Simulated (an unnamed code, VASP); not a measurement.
## La in VASP and in the unnamed code

```
La
1.0
     3.81149    0.00000    0.00000
    -1.90574    3.30085    0.00000
     0.00000    0.00000    6.16953
La
2
Direct
  0.33333 0.66667 0.25000
  0.66667 0.33333 0.75000
```

Change from the starting cell: volume scaled by 1.05.

Alike in both runs: task single point; functional PBE; k mesh 11 × 11 × 6; occupations fermi-dirac, width 0.05 eV; no spin polarisation.

|  | VASP | unnamed code |
| --- | --- | --- |
| version | VASP 6.6.1 | unnamed code |
| potentials or method | VASP PAW PBE potentials, release 64 (La), cutoff 520 eV | all-electron LAPW, scalar-relativistic |

|  | VASP | unnamed code | unnamed code less VASP |
| --- | --- | --- | --- |
| pressure (GPa) | -0.7 | -0.7 | -0.06 |
| traceless stress, the component that is largest in VASP (GPa) | -0.21 | -0.21 | -0.001 |

The unnamed code ran all-electron here, and VASP with PAW potentials.

Neither program's run includes spin-orbit coupling.

Cost of the runs:

|  | VASP | unnamed code |
| --- | --- | --- |
| wall time | not given | 20 s |
| run on | 1 core | 1 thread |
| processor | Intel Xeon Platinum 8375C (Ice Lake) | Arm Neoverse V1 |
| launch command | `mpirun -np 1 vasp_std > vasp.out` | `dft run input.yaml --threads 1 --pin off --max-ram 2048MiB --backend cpu --events-out ev --progress --plain --runs-dir out` |

Each run was timed once on a shared host, so it is rough. A run may also have computed things that aren't shown. The unnamed code was a development build.
